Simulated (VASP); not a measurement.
# Ni (P6_3/mmc) in VASP: further runs

Runs on Ni. Level: BLYP. Tasks: single point, relaxation of cell and atoms.

All numbers are computed with VASP 6.6.1; they aren't measurements. Logs are shortened: lines on timing, memory, paths and dates and some standing lists are left out, and cuts for length are marked.

### Step 1. The cell of the first run

Symmetry: P6_3/mmc, No. 194, hexagonal system. Conventional cell: a = 2.592 Å, b = 2.592 Å, c = 4.264 Å, α = 90.00°, β = 90.00°, γ = 120.00°. Ni (site symmetry -6m2) has 12 Ni at 2.59 to 2.60 Å within 3.4 Å.

This isn't the form of Ni at room conditions, which is fcc.

### Step 2. Single point, BLYP, collinear spin, ferromagnetic start (12.40 Å³/atom)

INCAR reads:

```
SYSTEM = Ni
  AGGAC = 1.0
  AGGAX = 1.0
  ALDAC = 0.0
  ALDAX = 1.0
  ALGO = Normal
  EDIFF = 1E-6
  ENCUT = 520
  GGA = B5
  ISIF = 2
  ISMEAR = -1
  ISPIN = 2
  LASPH = .True.
  LCHARG = .False.
  LMAXMIX = 4
  LORBIT = 11
  LREAL = .False.
  LWAVE = .False.
  MAGMOM = 0.657 0.657
  NBANDS = 21
  NELM = 150
  PREC = Accurate
  SIGMA = 0.05
```

KPOINTS reads:

```
k-points
0
Gamma
  16 16 9
  0 0 0
```

POSCAR reads:

```
Ni
1.0
    2.5917710030      0.0000000000      0.0000000000
   -1.2958855015      2.2445395294      0.0000000000
    0.0000000000      0.0000000000      4.2643533006
Ni
2
Direct
    0.3333333333      0.6666666667      0.2500000000
    0.6666666667      0.3333333333      0.7500000000
```

Potentials or basis: VASP PAW PBE potentials, release 64 (Ni).

The run is started by

```bash
> cat potpaw_PBE.64/Ni/POTCAR > POTCAR
> mpirun -np 1 vasp_std > vasp.out
```

OUTCAR:

```text
SYSTEM = Ni
   EDIFF = 1E-6
   ENCUT = 520
   GGA = B5
   ISIF = 2
   ISMEAR = -1
   ISPIN = 2
   LASPH = .True.
   LORBIT = 11
   LREAL = .False.
   NELM = 150
   PREC = Accurate

 ion  position               nearest neighbor table
   1  0.333  0.667  0.250-   2 2.60   2 2.60   2 2.60   2 2.60   2 2.60   2 2.60
   2  0.667  0.333  0.750-   1 2.60   1 2.60   1 2.60   1 2.60   1 2.60   1 2.60

  LATTYP: Found a hexagonal cell.
 ALAT       =     2.5917710030
 C/A-ratio  =     1.6453433948

  Lattice vectors:

 A1 = (   2.5917710030,   0.0000000000,   0.0000000000)
 A2 = (  -1.2958855015,   2.2445395294,   0.0000000000)
 A3 = (   0.0000000000,   0.0000000000,   4.2643533006)

Analysis of symmetry for initial positions (statically):
=====================================================================
 Subroutine PRICEL returns:
 Original cell was already a primitive cell.

 Routine SETGRP: Setting up the symmetry group for a
 hexagonal supercell.

 Subroutine GETGRP returns: Found 24 space group operations
 (whereof 12 operations were pure point group operations)
 out of a pool of 24 trial point group operations.

The static configuration has the point symmetry D_3d.
 The point group associated with its full space group is D_6h.

Analysis of symmetry for dynamics (positions and initial velocities):
=====================================================================
 Subroutine PRICEL returns:
 Original cell was already a primitive cell.

 Routine SETGRP: Setting up the symmetry group for a
 hexagonal supercell.

 Subroutine GETGRP returns: Found 24 space group operations
 (whereof 12 operations were pure point group operations)
 out of a pool of 24 trial point group operations.

The dynamic configuration has the point symmetry D_3d.
 The point group associated with its full space group is D_6h.

Analysis of structural, dynamic, and magnetic symmetry:
=====================================================================
 Subroutine PRICEL returns:
 Original cell was already a primitive cell.

 Routine SETGRP: Setting up the symmetry group for a
 hexagonal supercell.

 Subroutine GETGRP returns: Found 24 space group operations
 (whereof 12 operations were pure point group operations)
 out of a pool of 24 trial point group operations.

The overall configuration has the point symmetry D_3d.
 The point group associated with its full space group is D_6h.

 Subroutine INISYM returns: Found 24 space group operations
 (whereof 12 operations are pure point group operations),
 and found     1 'primitive' translations

----------------------------------------------------------------------------------------

                                     Primitive cell

  volume of cell :      24.8072

  direct lattice vectors                    reciprocal lattice vectors
     2.591771003  0.000000000  0.000000000     0.385836557  0.222762840  0.000000000
    -1.295885501  2.244539529  0.000000000     0.000000000  0.445525680  0.000000000
     0.000000000  0.000000000  4.264353301     0.000000000  0.000000000  0.234502146

  length of vectors
     2.591771003  2.591771003  4.264353301     0.445525680  0.445525680  0.234502146

  position of ions in fractional coordinates (direct lattice)
     0.333333333  0.666666667  0.250000000
     0.666666667  0.333333333  0.750000000

  ion indices of the primitive-cell ions
   primitive index   ion index
                 1           1
                 2           2

----------------------------------------------------------------------------------------

 KPOINTS: k-points

Automatic generation of k-mesh.
 Grid dimensions read from file:
 generate k-points for:   16   16    9

 Generating k-lattice:

  Cartesian coordinates                     Fractional coordinates (reciprocal lattice)
     0.024114785  0.013922677  0.000000000     0.062500000 -0.000000000  0.000000000
     0.000000000  0.027845355  0.000000000     0.000000000  0.062500000  0.000000000
     0.000000000  0.000000000  0.026055794     0.000000000  0.000000000  0.111111111

  Length of vectors
     0.027845355  0.027845355  0.026055794

  Shift w.r.t. Gamma in fractional coordinates (k-lattice)
     0.000000000  0.000000000  0.000000000

 Subroutine IBZKPT returns following result:
 ===========================================

 Found    150 irreducible k-points:

 Following reciprocal coordinates:
            Coordinates               Weight
  0.000000  0.000000  0.000000      1.000000
  0.062500  0.000000  0.000000      6.000000
  0.125000  0.000000  0.000000      6.000000
  0.187500  0.000000  0.000000      6.000000
  0.250000  0.000000  0.000000      6.000000
  0.312500  0.000000  0.000000      6.000000
[... 16 lines left out ...]
  0.187500  0.187500  0.000000      6.000000
  0.250000  0.187500  0.000000     12.000000
 [... further k-points ...]
   k-points           NKPTS =    150   k-points in BZ     NKDIM =    150   number of bands    NBANDS=     21
[... 89 lines left out ...]
      2       4.0248      1.00000
      3       5.9019      1.00000
      4       6.1108      1.00000
      5       6.1144      1.00000
      6       6.2477      1.00000
[... 13 lines left out ...]
     20      34.2362      0.00000
     21      35.1924      0.00000

 k-point     3 :       0.1250    0.0000    0.0000
  band No.  band energies     occupation
      1       0.5748      1.00000
      2       4.2299      1.00000
      3       5.7787      1.00000
      4       6.1468      1.00000
      5       6.2517      1.00000
      6       6.2570      1.00000
[... 13 lines left out ...]
     20      34.3642      0.00000
     21      35.1788      0.00000
[... 457 lines left out ...]
 k-point    23 :       0.1875    0.1875    0.0000
  band No.  band energies     occupation
      1       3.0577      1.00000
      2       5.0237      1.00000
      3       5.1309      1.00000
      4       5.2429      1.00000
      5       5.9863      1.00000
      6       6.0827      1.00000
[... 13 lines left out ...]
     20      34.2575      0.00000
     21      36.0807      0.00000

 k-point    24 :       0.2500    0.1875    0.0000
  band No.  band energies     occupation
      1       3.8499      1.00000
      2       4.9799      1.00000
      3       4.9898      1.00000
      4       5.2586      1.00000
      5       5.9090      1.00000
      6       6.1892      1.00000
[... 13 lines left out ...]
     20      34.4889      0.00000
     21      37.4585      0.00000

 [... further k-points ...]

 spin component 2

 k-point     1 :       0.0000    0.0000    0.0000
  band No.  band energies     occupation
      1       0.0732      1.00000
      2       4.3618      1.00000
      3       6.6671      1.00000
      4       6.7221      1.00000
      5       6.7221      1.00000
      6       6.9475      1.00000
[... 13 lines left out ...]
     20      32.4377      0.00000
     21      36.5063      0.00000

 k-point     2 :       0.0625    0.0000    0.0000
  band No.  band energies     occupation
      1       0.1976      1.00000
      2       4.4423      1.00000
      3       6.5750      1.00000
      4       6.7730      1.00000
      5       6.8004      1.00000
      6       6.9205      1.00000
[... 13 lines left out ...]
     20      34.2971      0.00000
     21      35.1728      0.00000

 k-point     3 :       0.1250    0.0000    0.0000
  band No.  band energies     occupation
      1       0.5660      1.00000
      2       4.6654      1.00000
      3       6.4282      1.00000
      4       6.7376      1.00000
      5       6.8174      1.00000
      6       6.9208      1.00000
[... 13 lines left out ...]
     20      34.4269      0.00000
     21      35.2452      0.00000
[... 457 lines left out ...]
 k-point    23 :       0.1875    0.1875    0.0000
  band No.  band energies     occupation
      1       3.0962      1.00000
      2       5.5598      1.00000
      3       5.5935      1.00000
      4       5.8096      1.00000
      5       6.5777      1.00000
      6       6.7123      1.00000
[... 13 lines left out ...]
     20      34.3128      0.00000
     21      36.1799      0.00000

 k-point    24 :       0.2500    0.1875    0.0000
  band No.  band energies     occupation
      1       3.9569      1.00000
      2       5.4554      1.00000
      3       5.5357      1.00000
      4       5.7875      1.00000
      5       6.4912      1.00000
      6       6.8278      1.00000
[... 13 lines left out ...]
     20      34.5615      0.00000
     21      37.4295      0.00000

 [... further k-points ...]

------------------------ aborting loop because EDIFF is reached ----------------------------------------

  FORCE on cell =-STRESS in cart. coord.  units (eV):
  Direction    XX          YY          ZZ          XY          YZ          ZX
  --------------------------------------------------------------------------------------
  -------------------------------------------------------------------------------------
  Total       -1.6352561     -1.6352561     -1.5856739     -0.0000000      0.0000000      0.0000000
  in kB     -105.6134654   -105.6134654   -102.4111869     -0.0000000      0.0000000      0.0000000
  external PRESSURE =    -104.5460392 kB  Pullay stress =       0.0000000 kB

 VOLUME and BASIS-vectors are now :
 -----------------------------------------------------------------------------
  energy-cutoff  :      520.00
  volume of cell :       24.81
      direct lattice vectors                 reciprocal lattice vectors
     2.591771003  0.000000000  0.000000000     0.385836557  0.222762840  0.000000000
    -1.295885501  2.244539529  0.000000000     0.000000000  0.445525680  0.000000000
     0.000000000  0.000000000  4.264353301     0.000000000  0.000000000  0.234502146

 POSITION                                       TOTAL-FORCE (eV/Angst)
 -----------------------------------------------------------------------------------
     -0.00000      1.49636      1.06609         0.000000      0.000000      0.000000
      1.29589      0.74818      3.19826        -0.000000     -0.000000      0.000000
 -----------------------------------------------------------------------------------
    total drift:                               -0.000000      0.000000     -0.000000

  FREE ENERGIE OF THE ION-ELECTRON SYSTEM (eV)
  ---------------------------------------------------
  free  energy   TOTEN  =        -9.1150341563 eV

  energy  without entropy=       -9.0717889486  energy(sigma->0) =       -9.09341155

 total charge

# of ion       s       p       d       tot
------------------------------------------
    1        0.451   0.380   8.327   9.158
    2        0.451   0.380   8.327   9.158
--------------------------------------------------
tot          0.901   0.760  16.654  18.316

 magnetization (x)

# of ion       s       p       d       tot
------------------------------------------
    1       -0.005  -0.020   0.673   0.648
    2       -0.005  -0.020   0.673   0.648
--------------------------------------------------
tot         -0.010  -0.041   1.347   1.296
```

It took 4.2 min on 1 thread of Intel Xeon 8259CL, shared host; peak memory 0.22 GiB.

Results:

```
Free energy                                           : -9.1150 eV
Pressure                                              : -10.5 GPa
Net moment                                            : 1.26 μB per cell
Site moments                                          : Ni +0.65 μB
Valence electrons inside the program's atomic spheres : Ni 9.16
```

Levels at points of the mesh, in eV from the Fermi level:
Spin up:
```csv
k point,band 9,band 10,band 11,band 12,band 13,band 14
"(0.00, 0.00, 0.00)",-1.47,-0.70,-0.70,0.09,4.71,21.95
"(0.50, 0.00, 0.00)",-0.56,-0.52,1.13,2.67,8.63,8.87
```
Spin down:
```csv
k point,band 6,band 7,band 8,band 9,band 10,band 11,band 12,band 13
"(0.00, 0.00, 0.00)",-1.15,-1.15,-0.83,-0.83,-0.02,-0.02,0.06,5.11
"(0.50, 0.00, 0.00)",-1.41,-1.12,0.12,0.13,0.23,1.55,3.04,8.74
```

Caveat: the cell stands under tension; the PAW data sets were made with another functional, which shifts forces and pressure a little.

### Step 3. Single point, BLYP, collinear spin, ferromagnetic start (12.86 Å³/atom)

This run uses another cell than the first one, of 12.86 Å³/atom.

INCAR reads:

```
PREC = Accurate ; ENCUT = 520
EDIFF = 1E-7 ; ISMEAR = -1
SIGMA = 0.05 ; LREAL = F
LASPH = T ; NELM = 150
ALGO = Normal ; ISIF = 2
LWAVE = F ; LCHARG = T
ISPIN = 2 ; MAGMOM = 0.657 0.657
LORBIT = 11 ; LMAXMIX = 4
GGA = B5 ; ALDAX = 1.0
AGGAX = 1.0 ; AGGAC = 1.0
ALDAC = 0.0 ; LELF = T
LVHAR = T ; NBANDS = 21
```

KPOINTS reads:

```
Automatic mesh
0
Gamma
  16 16 9
```

POSCAR reads:

```
Ni
1.0
    2.6233810818      0.0000000000      0.0000000000
   -1.3116905409      2.2719146607      0.0000000000
    0.0000000000      0.0000000000      4.3163627349
Ni
2
Direct
    0.3333333333      0.6666666667      0.2500000000
    0.6666666667      0.3333333333      0.7500000000
```

Potentials or basis: VASP PAW PBE potentials, release 64 (Ni).

The run is started by

```bash
> cat potpaw_PBE.64/Ni/POTCAR > POTCAR
> mpirun -np 1 vasp_std > vasp.out
```

It took 4.8 min on 1 thread of Intel Xeon 8259CL, shared host; peak memory 0.23 GiB.

The run converged. Its results:

- Free energy: -9.0448 eV
- Pressure: -14.0 GPa
- Net moment: 1.31 μB per cell
- Site moments: Ni +0.67 μB
- Valence electrons inside the program's atomic spheres: Ni 9.11

Stress tensor (GPa, compression positive):
```
-14.05   0.00   0.00
  0.00 -14.05   0.00
  0.00   0.00 -13.88
```

Levels at points of the mesh, in eV from the Fermi level:
Spin up:
| k point | band 8 | band 9 | band 10 | band 11 | band 12 | band 13 | band 14 | band 15 |
| --- | --- | --- | --- | --- | --- | --- | --- | --- |
| (0.00, 0.00, 0.00) | -1.44 | -1.44 | -0.71 | -0.71 | 0.15 | 4.48 | 21.64 | 21.66 |
| (0.50, 0.00, 0.00) | -0.64 | -0.59 | -0.55 | 1.08 | 2.54 | 8.42 | 8.61 | 11.33 |
Spin down:
```csv
k point,band 7,band 8,band 9,band 10,band 11,band 12
"(0.00, 0.00, 0.00)",-1.08,-0.78,-0.78,-0.01,-0.01,0.12
"(0.50, 0.00, 0.00)",-1.05,0.12,0.12,0.22,1.51,2.92
```

Caveat: the cell stands under tension; the PAW data sets were made with another functional, which shifts forces and pressure a little.

### Step 4. Relaxation of cell and atoms, BLYP, collinear spin, antiferromagnetic start

This run uses another cell than the first one, of 10.94 Å³/atom.

INCAR reads:

```
SYSTEM = Ni
  PREC = Accurate
  ENCUT = 600
  EDIFF = 1E-6
  ISMEAR = -1
  SIGMA = 0.05
  LREAL = .FALSE.
  LASPH = .TRUE.
  NELM = 150
  ALGO = Normal
  ISIF = 3
  LWAVE = .FALSE.
  LCHARG = .FALSE.
  ISPIN = 2
  MAGMOM = 0.8 -0.8
  LORBIT = 11
  LMAXMIX = 4
  GGA = B5
  ALDAX = 1.0
  AGGAX = 1.0
  AGGAC = 1.0
  ALDAC = 0.0
  IBRION = 2
  NSW = 80
  EDIFFG = -0.01
```

KPOINTS reads:

```
Automatic mesh
0
G
  14 14 8
  0 0 0
```

POSCAR reads:

```
Ni
1.0
    2.4917559660      0.0000000000      0.0000000000
   -1.2458779830      2.1579239666      0.0000000000
    0.0000000000      0.0000000000      4.0690374925
Ni
2
Direct
    0.3333333333      0.6666666667      0.2500000000
    0.6666666667      0.3333333333      0.7500000000
```

The run is started by

```bash
> cat potpaw_PBE.64/Ni/POTCAR > POTCAR
> mpirun -np 1 vasp_std > vasp.out
```

Wall time 10 min (1 thread of Intel Xeon 8259CL, shared host); peak memory 0.21 GiB.

The run converged. Its results:

- Free energy: -9.0914 eV
- Relaxed volume: 11.44 Å³/atom
- Relaxed cell: a = 2.516 Å, b = 2.516 Å, c = 4.173 Å, α = 90.00°, β = 90.00°, γ = 120.00°
- Space group after relaxing (to 0.1 Å): P6_3/mmc (No. 194)
- Energy gained by relaxing: 13.6 meV/atom
- Ionic steps: 6
- Pressure after relaxing: 0.1 GPa
- Band gap on the k mesh: zero (filled and empty bands overlap)
- Net moment: 0.00 μB per cell
- Site moments: Ni +0.25, -0.25 μB
- Valence electrons inside the program's atomic spheres: Ni 9.28

Step by step:
```
step  energy change (eV)  largest force (eV/Å)  pressure (GPa)  volume (Å³)
   1              0.0000                0.0000            8.40        21.88
   2             -0.0116                0.0000           -5.56        23.74
   3             -0.0263                0.0000           -0.18        22.91
   4             -0.0263                0.0000           -0.06        22.89
   5             -0.0269                0.0000            0.02        22.88
   6             -0.0271                0.0000            0.10        22.87
```

Final structure:
```
Ni
1.0
     2.51590    0.00000    0.00000
    -1.25795    2.17883    0.00000
     0.00000    0.00000    4.17292
Ni
2
Direct
  0.33333 0.66667 0.25000
  0.66667 0.33333 0.75000
```

Levels at points of the mesh, in eV from the Fermi level:
Spin up:
```
           k point  band 6  band 7  band 8  band 9  band 10  band 11  band 12  band 13  band 14
(0.00, 0.00, 0.00)   -1.37   -1.37   -1.02   -1.02    -0.14    -0.14     0.04     5.53    22.89
(0.50, 0.00, 0.00)   -1.68   -1.38   -0.15    0.01     0.21     1.64     3.35     9.33     9.65
(0.00, 0.00, 0.50)   -1.85   -1.60   -1.60   -0.46    -0.46    -0.37    -0.37    13.88    13.95
(0.50, 0.00, 0.50)   -0.87   -0.49   -0.28   -0.13     0.21     1.84     1.87     6.81     6.88
```
Spin down:
```tsv
k point	band 8	band 9	band 10	band 11	band 12	band 13
(0.00, 0.00, 0.00)	-1.02	-1.02	-0.14	-0.14	0.04	5.53
(0.50, 0.00, 0.00)	-0.15	0.01	0.21	1.64	3.35	9.33
(0.00, 0.00, 0.50)	-1.60	-0.46	-0.46	-0.37	-0.37	13.88
(0.50, 0.00, 0.50)	-0.28	-0.13	0.21	1.84	1.87	6.81
```

Caveat: the PAW data sets were made with another functional, which shifts forces and pressure a little.

### Step 5. Overview

| task | spin | cell | k mesh | cutoff (eV) | gap on the mesh (eV) | pressure (GPa) | moment (μB) |
| --- | --- | --- | --- | --- | --- | --- | --- |
| single point | collinear, ferromagnetic start | a = 2.592, b = 2.592, c = 4.264 Å, angles 90.0, 90.0, 120.0°, 2 atoms | 16 × 16 × 9 | 520 | none | -10.5 | 1.26 |
| single point | collinear, ferromagnetic start | a = 2.623, b = 2.623, c = 4.316 Å, angles 90.0, 90.0, 120.0°, 2 atoms | 16 × 16 × 9 | 520 | none | -14.0 | 1.31 |
| relaxation of cell and atoms | collinear, antiferromagnetic start | relaxed from a = 2.492, b = 2.492, c = 4.069 Å, angles 90.0, 90.0, 120.0°, 2 atoms | 14 × 14 × 8 | 600 | none | 0.1 | 0.00 |

Alike in all rows: level BLYP; potentials or basis VASP PAW PBE potentials, release 64 (Ni); smearing fermi-dirac 0.05 eV.

Caveats: the PAW data sets were made with another functional, which shifts forces and pressure a little; the cell stands under tension (at least some runs).

Total energies depend on the potentials used, so only differences within one code and one set of settings carry meaning.
